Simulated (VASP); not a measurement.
# W5C (F-43m) in VASP: further runs

W5C is run at these levels: PBE; tasks: single point.

Program: VASP 6.6.1. These are calculated values, not measurements. Logs are shortened: lines on timing, memory, paths and dates and some standing lists are left out, and cuts for length are marked.

**1. The cell of the first run**

It takes space group F-43m (No. 216, cubic). The conventional cell has a = 7.354 Å, b = 7.354 Å, c = 7.354 Å, α = 90.00°, β = 90.00°, γ = 90.00°. Within 3.4 Å of W (site symmetry 3m) lie 9 W at 2.59 to 3.05 Å and 3 C at 3.05 Å. Within 4.0 Å of W (site symmetry -43m) lie 12 W at 3.05 Å and 4 C at 3.18 Å. C (site symmetry -43m) has 16 W at 3.05 to 3.18 Å within 4.0 Å.

The cell was generated, and may not be a known phase.

**2. Single point, PBE**

Contents of INCAR:

```
SYSTEM = W5C
  ALGO = Normal
  EDIFF = 1E-6
  ENCUT = 600
  GGA = PE
  GGA_COMPAT = .False.
  ISIF = 2
  ISMEAR = 0
  LASPH = .True.
  LCHARG = .True.
  LELF = .True.
  LREAL = .False.
  LVHAR = .True.
  LWAVE = .False.
  NBANDS = 46
  NELM = 120
  PREC = Accurate
  SIGMA = 0.2
```

Contents of KPOINTS:

```
k-points
0
Gamma
  4 4 4
  0 0 0
```

Contents of POSCAR:

```
W5C
1.0
    0.0000000000      3.6768653333      3.6768653333
    3.6768653333      0.0000000000      3.6768653333
    3.6768653333      3.6768653333      0.0000000000
W C
5 1
Direct
    0.3752473051      0.3752473051      0.3752473051
    0.3752473051      0.3752473051      0.8742580848
    0.3752473051      0.8742580848      0.3752473051
    0.8742580848      0.3752473051      0.3752473051
    0.0000000000      0.0000000000      0.0000000000
    0.7500000000      0.7500000000      0.7500000000
```

Potentials or basis: VASP PAW PBE potentials, release 64 (W_sv, C).

On the command line:

```console
$ cat potpaw_PBE.64/W_sv/POTCAR potpaw_PBE.64/C/POTCAR > POTCAR
$ mpirun -np 1 vasp_std > vasp.out
```

OUTCAR:

```text
SYSTEM = W5C
   EDIFF = 1E-6
   ENCUT = 600
   GGA = PE
   ISIF = 2
   ISMEAR = 0
   LASPH = .True.
   LREAL = .False.
   NELM = 120
   PREC = Accurate

 ion  position               nearest neighbor table
   1  0.375  0.375  0.375-   2 2.59   3 2.59   4 2.59   2 2.61   3 2.61   4 2.61   5 3.05   5 3.05
                             5 3.05
   2  0.375  0.375  0.874-   1 2.59   3 2.59   4 2.59   1 2.61   3 2.61   4 2.61   5 3.05   5 3.05
                             5 3.05
   3  0.375  0.874  0.375-   1 2.59   2 2.59   4 2.59   2 2.61   1 2.61   4 2.61   5 3.05   5 3.05
                             5 3.05
   4  0.874  0.375  0.375-   1 2.59   2 2.59   3 2.59   1 2.61   2 2.61   3 2.61   5 3.05   5 3.05
                             5 3.05
   5  0.000  0.000  0.000-   3 3.05   4 3.05   2 3.05   4 3.05   2 3.05   3 3.05   1 3.05   1 3.05
                             1 3.05   4 3.05   3 3.05   2 3.05
   6  0.750  0.750  0.750-

  LATTYP: Found a face centered cubic cell.
 ALAT       =     7.3537306666

  Lattice vectors:

 A1 = (   0.0000000000,   3.6768653333,   3.6768653333)
 A2 = (   3.6768653333,   0.0000000000,   3.6768653333)
 A3 = (   3.6768653333,   3.6768653333,   0.0000000000)

Analysis of symmetry for initial positions (statically):
=====================================================================
 Subroutine PRICEL returns:
 Original cell was already a primitive cell.

 Routine SETGRP: Setting up the symmetry group for a
 face centered cubic supercell.

 Subroutine GETGRP returns: Found 24 space group operations
 (whereof 24 operations were pure point group operations)
 out of a pool of 48 trial point group operations.

The static configuration has the point symmetry T_d .

Analysis of symmetry for dynamics (positions and initial velocities):
=====================================================================
 Subroutine PRICEL returns:
 Original cell was already a primitive cell.

 Routine SETGRP: Setting up the symmetry group for a
 face centered cubic supercell.

 Subroutine GETGRP returns: Found 24 space group operations
 (whereof 24 operations were pure point group operations)
 out of a pool of 48 trial point group operations.

The dynamic configuration has the point symmetry T_d .

 Subroutine INISYM returns: Found 24 space group operations
 (whereof 24 operations are pure point group operations),
[... 87 lines left out ...]
   EDIFF  = 0.1E-05   stopping-criterion for ELM
   LREAL  =      F    real-space projection
   EDIFFG = 0.1E-04   stopping-criterion for IOM
   NSW    =      0    number of steps for IOM
   IBRION =     -1    ionic relax: 0-MD 1-quasi-New 2-CG
   NFREE  =      0    steps in history (QN), initial steepest desc. (CG)
   ISIF   =      2    stress and relaxation
   ISYM   =      2    0-nonsym 1-usesym 2-fastsym
   POTIM  = 0.5000    time-step for ionic-motion
   TEBEG  =    0.0;   TEEND  =   0.0 temperature during run
   PSTRESS=    0.0 pullay stress
   NELECT =      74.0000    total number of electrons
   NUPDOWN=      -1.0000    fix difference up-down
   EMIN   =  10.00;   EMAX   =-10.00  energy-range for DOS
   EFERMI =   0.00;   METHOD = LEGACY
   ISMEAR =     0;   SIGMA  =   0.20  broadening in eV -4-tet -1-fermi 0-gaus
   EFERMI_NEDOS =   21; number of points for ismear=-14 and -15
   IALGO  =     38    algorithm
   IMIX   =      4    mixing-type and parameters
     AMIX     =   0.40;   BMIX     =  1.00
     AMIX_MAG =   1.60;   BMIX_MAG =  1.00
  volume/ion in A,a.u.               =      16.57       111.82
  Fermi-wavevector in a.u.,A,eV,Ry     =   1.483648  2.803689 29.949318  2.201213
  Thomas-Fermi vector in A             =   2.597284
   LORBIT       =      0    0 simple, 1 ext, 2 COOP (PROOUT), +10 PAW based schemes
   GGA     = PE    functional components
   LHFCALC =     F    Hartree Fock is set to
   AEXX    =    0.0000 exact exchange contribution
   IVDW    =     0    specifies the selected vdW correction
   LEPSILON=     F    determine dielectric tensor
   LRPA    =     F    only Hartree local field effects (RPA)
 non-spin polarized calculation
 Gauss-broadening in eV      SIGMA  =   0.20
  energy-cutoff  :      600.00
  volume of cell :       99.42
 maximum number of plane-waves:      3341
 NGX is ok and might be reduce to    42

 number of electron      73.9999999 magnetization

 Free energy of the ion-electron system (eV)
  ---------------------------------------------------
  ext. energy  EPLUGINS =         0.00000000
  ---------------------------------------------------
  free energy    TOTEN  =       -64.58253813 eV

  energy without entropy =      -64.52430782  energy(sigma->0) =      -64.55342298

 E-fermi :   8.9587     XC(G=0): -12.6559

 val. band max:        8.8933946893   @ k =   0.5000   0.5000   0.0000
 cond. band min:       8.9880502964   @ k =  -0.2500   0.5000   0.2500
 fundamental gap:      0.0946556071
 Fermi energy:         8.9586789265

 k-point     1 :       0.0000    0.0000    0.0000
  band No.  band energies     occupation
      1     -65.3942      2.00000
      2     -64.9786      2.00000
      3     -64.7544      2.00000
      4     -64.7544      2.00000
      5     -64.7544      2.00000
      6     -30.5797      2.00000
[... 381 lines left out ...]
     45      11.7538      0.00000
     46      11.8432      0.00000

------------------------ aborting loop because EDIFF is reached ----------------------------------------

  FORCE on cell =-STRESS in cart. coord.  units (eV):
  Direction    XX          YY          ZZ          XY          YZ          ZX
  --------------------------------------------------------------------------------------
  -------------------------------------------------------------------------------------
  Total        0.3192776      0.3192776      0.3192776     -0.0000000      0.0000000      0.0000000
  in kB        5.1453615      5.1453615      5.1453615     -0.0000000      0.0000000      0.0000000
  external PRESSURE =       5.1453615 kB  Pullay stress =       0.0000000 kB

 VOLUME and BASIS-vectors are now :
 -----------------------------------------------------------------------------
  energy-cutoff  :      600.00
  volume of cell :       99.42
      direct lattice vectors                 reciprocal lattice vectors
     0.000000000  3.676865333  3.676865333    -0.135985399  0.135985399  0.135985399
     3.676865333  0.000000000  3.676865333     0.135985399 -0.135985399  0.135985399
     3.676865333  3.676865333  0.000000000     0.135985399  0.135985399 -0.135985399

 POSITION                                       TOTAL-FORCE (eV/Angst)
 -----------------------------------------------------------------------------------
      2.75947      2.75947      2.75947        -0.005165     -0.005165     -0.005165
      4.59426      4.59426      2.75947         0.005165      0.005165     -0.005165
      4.59426      2.75947      4.59426         0.005165     -0.005165      0.005165
      2.75947      4.59426      4.59426        -0.005165      0.005165      0.005165
      0.00000      0.00000      0.00000        -0.000000     -0.000000     -0.000000
      5.51530      5.51530      5.51530        -0.000000     -0.000000     -0.000000
 -----------------------------------------------------------------------------------
    total drift:                               -0.000001     -0.000001     -0.000001

  FREE ENERGIE OF THE ION-ELECTRON SYSTEM (eV)
  ---------------------------------------------------
  free  energy   TOTEN  =       -64.5825381315 eV

  energy  without entropy=      -64.5243078193  energy(sigma->0) =      -64.55342298
```

It took 60 s on 1 thread of Intel Xeon 8481C, shared host; peak memory 0.26 GiB.

Results:

| Quantity | Value |
| --- | --- |
| Free energy | -64.5825 eV |
| Pressure | 0.5 GPa |
| Largest force | 0.009 eV/Å |
| Band gap on the k mesh | zero (bands 37 and 38 overlap by 1.60 eV) |

Forces on the atoms (eV/Å):
```
W   -0.005 -0.005 -0.005
W    0.005  0.005 -0.005
W    0.005 -0.005  0.005
W   -0.005  0.005  0.005
W    0.000  0.000  0.000
C    0.000  0.000  0.000
```

Caveat: the k points lie up to 0.37 Å⁻¹ apart, too coarse for converged energies and pressures of a metal; spin-orbit coupling is left out, which moves the levels of the heavy elements.

**3. Single point, PBE**

Contents of INCAR:

```
SYSTEM = W5C
PREC = Accurate
ENCUT = 600
EDIFF = 1E-6
ISMEAR = 0
SIGMA = 0.2
LREAL = .FALSE.
LASPH = .TRUE.
NELM = 120
ALGO = Normal
ISIF = 2
LWAVE = .FALSE.
LCHARG = .TRUE.
GGA = PE
LELF = .TRUE.
LVHAR = .TRUE.
NBANDS = 46
GGA_COMPAT = .FALSE.
```

Contents of KPOINTS:

```
Automatic mesh
0
G
  4 4 4
  0 0 0
```

Contents of POSCAR:

```
W5C
1.0
    0.0000000000      3.6762773250      3.6762773250
    3.6762773250      0.0000000000      3.6762773250
    3.6762773250      3.6762773250      0.0000000000
W C
5 1
Direct
    0.7500000000      0.7500000000      0.7500000000
    0.1252357168      0.1252357168      0.1252357168
    0.1252357168      0.1252357168      0.6242928497
    0.1252357168      0.6242928497      0.1252357168
    0.6242928497      0.1252357168      0.1252357168
    0.5000000000      0.5000000000      0.5000000000
```

Potentials or basis: VASP PAW PBE potentials, release 64 (W_sv, C).

On the command line:

```console
$ cat potpaw_PBE.64/W_sv/POTCAR potpaw_PBE.64/C/POTCAR > POTCAR
$ mpirun -np 1 vasp_std > vasp.out
```

OUTCAR:

```text
SYSTEM = W5C
   PREC = Accurate
   ENCUT = 600
   EDIFF = 1E-6
   ISMEAR = 0
   LREAL = .FALSE.
   LASPH = .TRUE.
   NELM = 120
   ISIF = 2
   GGA = PE

 ion  position               nearest neighbor table
   1  0.750  0.750  0.750-   4 3.05   5 3.05   3 3.05   5 3.05   3 3.05   4 3.05   2 3.05   2 3.05
                             2 3.05   3 3.05   4 3.05   5 3.05
   2  0.125  0.125  0.125-   3 2.59   4 2.59   5 2.59   3 2.60   4 2.60   5 2.60   1 3.05   1 3.05
                             1 3.05
   3  0.125  0.125  0.624-   2 2.59   4 2.59   5 2.59   2 2.60   4 2.60   5 2.60   1 3.05   1 3.05
                             1 3.05
   4  0.125  0.624  0.125-   2 2.59   3 2.59   5 2.59   3 2.60   2 2.60   5 2.60   1 3.05   1 3.05
                             1 3.05
   5  0.624  0.125  0.125-   2 2.59   3 2.59   4 2.59   2 2.60   3 2.60   4 2.60   1 3.05   1 3.05
                             1 3.05
   6  0.500  0.500  0.500-

  LATTYP: Found a face centered cubic cell.
 ALAT       =     7.3525546500

  Lattice vectors:

 A1 = (   0.0000000000,   3.6762773250,   3.6762773250)
 A2 = (   3.6762773250,   0.0000000000,   3.6762773250)
 A3 = (   3.6762773250,   3.6762773250,   0.0000000000)

Analysis of symmetry for initial positions (statically):
=====================================================================
 Subroutine PRICEL returns:
 Original cell was already a primitive cell.

 Routine SETGRP: Setting up the symmetry group for a
 face centered cubic supercell.

 Subroutine GETGRP returns: Found 24 space group operations
 (whereof 24 operations were pure point group operations)
 out of a pool of 48 trial point group operations.

The static configuration has the point symmetry T_d .

Analysis of symmetry for dynamics (positions and initial velocities):
=====================================================================
 Subroutine PRICEL returns:
 Original cell was already a primitive cell.

 Routine SETGRP: Setting up the symmetry group for a
 face centered cubic supercell.

 Subroutine GETGRP returns: Found 24 space group operations
 (whereof 24 operations were pure point group operations)
 out of a pool of 48 trial point group operations.

The dynamic configuration has the point symmetry T_d .

 Subroutine INISYM returns: Found 24 space group operations
 (whereof 24 operations are pure point group operations),
 and found     1 'primitive' translations

----------------------------------------------------------------------------------------

                                     Primitive cell

  volume of cell :      99.3699

  direct lattice vectors                    reciprocal lattice vectors
     0.000000000  3.676277325  3.676277325    -0.136007150  0.136007150  0.136007150
     3.676277325  0.000000000  3.676277325     0.136007150 -0.136007150  0.136007150
     3.676277325  3.676277325  0.000000000     0.136007150  0.136007150 -0.136007150

  length of vectors
     5.199041252  5.199041252  5.199041252     0.235571293  0.235571293  0.235571293

  position of ions in fractional coordinates (direct lattice)
     0.750000000  0.750000000  0.750000000
[... 38 lines left out ...]

 Found      8 irreducible k-points:

 Following reciprocal coordinates:
            Coordinates               Weight
  0.000000  0.000000  0.000000      1.000000
  0.250000  0.000000  0.000000      8.000000
  0.500000  0.000000  0.000000      4.000000
  0.250000  0.250000  0.000000      6.000000
  0.500000  0.250000  0.000000     24.000000
 -0.250000  0.250000  0.000000     12.000000
  0.500000  0.500000  0.000000      3.000000
 -0.250000  0.500000  0.250000      6.000000
   k-points           NKPTS =      8   k-points in BZ     NKDIM =      8   number of bands    NBANDS=     46
   number of dos      NEDOS =    301   number of ions     NIONS =      6
   total plane-waves  NPLWV =  74088
   dimension x,y,z NGX =    42 NGY =   42 NGZ =   42
   dimension x,y,z NGXF=    84 NGYF=   84 NGZF=   84
   ions per type =               5   1
   NGX,Y,Z   is equivalent  to a cutoff of  13.43, 13.43, 13.43 a.u.
   NGXF,Y,Z  is equivalent  to a cutoff of  26.86, 26.86, 26.86 a.u.
 SYSTEM =  W5C
   PREC   = accura    normal or accurate (medium, high low for compatibility)
   ISTART =      0    job   : 0-new  1-cont  2-samecut
   ICHARG =      2    charge: 1-file 2-atom 10-const
   ISPIN  =      1    spin polarized calculation?
   LNONCOLLINEAR =      F non collinear calculations
   LSORBIT =      F    spin-orbit coupling
   LASPH  =      T    aspherical Exc in radial PAW
   ENCUT  =  600.0 eV  44.10 Ry    6.64 a.u.  10.38 10.38 10.38*2*pi/ulx,y,z
   NELM   =    120;   NELMIN=  2; NELMDL= -5     # of ELM steps
   EDIFF  = 0.1E-05   stopping-criterion for ELM
   LREAL  =      F    real-space projection
   EDIFFG = 0.1E-04   stopping-criterion for IOM
   NSW    =      0    number of steps for IOM
   IBRION =     -1    ionic relax: 0-MD 1-quasi-New 2-CG
   NFREE  =      0    steps in history (QN), initial steepest desc. (CG)
   ISIF   =      2    stress and relaxation
   ISYM   =      2    0-nonsym 1-usesym 2-fastsym
   POTIM  = 0.5000    time-step for ionic-motion
   TEBEG  =    0.0;   TEEND  =   0.0 temperature during run
   PSTRESS=    0.0 pullay stress
   NELECT =      74.0000    total number of electrons
   NUPDOWN=      -1.0000    fix difference up-down
   EMIN   =  10.00;   EMAX   =-10.00  energy-range for DOS
   EFERMI =   0.00;   METHOD = LEGACY
   ISMEAR =     0;   SIGMA  =   0.20  broadening in eV -4-tet -1-fermi 0-gaus
   EFERMI_NEDOS =   21; number of points for ismear=-14 and -15
   IALGO  =     38    algorithm
   IMIX   =      4    mixing-type and parameters
     AMIX     =   0.40;   BMIX     =  1.00
     AMIX_MAG =   1.60;   BMIX_MAG =  1.00
  volume/ion in A,a.u.               =      16.56       111.76
  Fermi-wavevector in a.u.,A,eV,Ry     =   1.483886  2.804138 29.958900  2.201917
  Thomas-Fermi vector in A             =   2.597491
   LORBIT       =      0    0 simple, 1 ext, 2 COOP (PROOUT), +10 PAW based schemes
   GGA     = PE    functional components
   LHFCALC =     F    Hartree Fock is set to
   AEXX    =    0.0000 exact exchange contribution
   IVDW    =     0    specifies the selected vdW correction
   LEPSILON=     F    determine dielectric tensor
   LRPA    =     F    only Hartree local field effects (RPA)
 non-spin polarized calculation
 Gauss-broadening in eV      SIGMA  =   0.20
  energy-cutoff  :      600.00
  volume of cell :       99.37
 maximum number of plane-waves:      3329
 NGX is ok and might be reduce to    42

 number of electron      74.0000000 magnetization

 Free energy of the ion-electron system (eV)
  ---------------------------------------------------
  ext. energy  EPLUGINS =         0.00000000
  ---------------------------------------------------
  free energy    TOTEN  =       -64.58233419 eV

  energy without entropy =      -64.52413723  energy(sigma->0) =      -64.55323571

 E-fermi :   8.9653     XC(G=0): -12.6584

 val. band max:        8.9004720716   @ k =   0.5000   0.5000   0.0000
 cond. band min:       8.9945224386   @ k =  -0.2500   0.5000   0.2500
 fundamental gap:      0.0940503670
 Fermi energy:         8.9652663917

 k-point     1 :       0.0000    0.0000    0.0000
  band No.  band energies     occupation
      1     -65.3871      2.00000
      2     -64.9720      2.00000
      3     -64.7474      2.00000
      4     -64.7474      2.00000
      5     -64.7474      2.00000
      6     -30.5755      2.00000
[... 381 lines left out ...]
     45      11.7616      0.00000
     46      11.8495      0.00000

------------------------ aborting loop because EDIFF is reached ----------------------------------------

  FORCE on cell =-STRESS in cart. coord.  units (eV):
  Direction    XX          YY          ZZ          XY          YZ          ZX
  --------------------------------------------------------------------------------------
  -------------------------------------------------------------------------------------
  Total        0.3873375      0.3873375      0.3873375      0.0000000     -0.0000000     -0.0000000
  in kB        6.2451856      6.2451856      6.2451856      0.0000000     -0.0000000     -0.0000000
  external PRESSURE =       6.2451856 kB  Pullay stress =       0.0000000 kB

 VOLUME and BASIS-vectors are now :
 -----------------------------------------------------------------------------
  energy-cutoff  :      600.00
  volume of cell :       99.37
      direct lattice vectors                 reciprocal lattice vectors
     0.000000000  3.676277325  3.676277325    -0.136007150  0.136007150  0.136007150
     3.676277325  0.000000000  3.676277325     0.136007150 -0.136007150  0.136007150
     3.676277325  3.676277325  0.000000000     0.136007150  0.136007150 -0.136007150

 POSITION                                       TOTAL-FORCE (eV/Angst)
 -----------------------------------------------------------------------------------
      5.51442      5.51442      5.51442         0.000000      0.000000      0.000000
      0.92080      0.92080      0.92080        -0.000254     -0.000254     -0.000254
      2.75547      2.75547      0.92080         0.000254      0.000254     -0.000254
      2.75547      0.92080      2.75547         0.000254     -0.000254      0.000254
      0.92080      2.75547      2.75547        -0.000254      0.000254      0.000254
      3.67628      3.67628      3.67628         0.000000      0.000000      0.000000
 -----------------------------------------------------------------------------------
    total drift:                               -0.000001     -0.000001     -0.000001

  FREE ENERGIE OF THE ION-ELECTRON SYSTEM (eV)
  ---------------------------------------------------
  free  energy   TOTEN  =       -64.5823341926 eV

  energy  without entropy=      -64.5241372322  energy(sigma->0) =      -64.55323571
```

It took 1.7 min on 1 thread of Intel Xeon 8481C, shared host; peak memory 0.26 GiB.

Results:

```yaml
Free_energy: -64.5823 eV
Pressure: 0.6 GPa
Band_gap_on_the_k_mesh: zero (bands 37 and 38 overlap by 1.60 eV)
```

Caveat: the k points lie up to 0.37 Å⁻¹ apart, too coarse for converged energies and pressures of a metal; spin-orbit coupling is left out, which moves the levels of the heavy elements.

The gap in the log of VASP goes by the Fermi energy; the results here count the filled bands.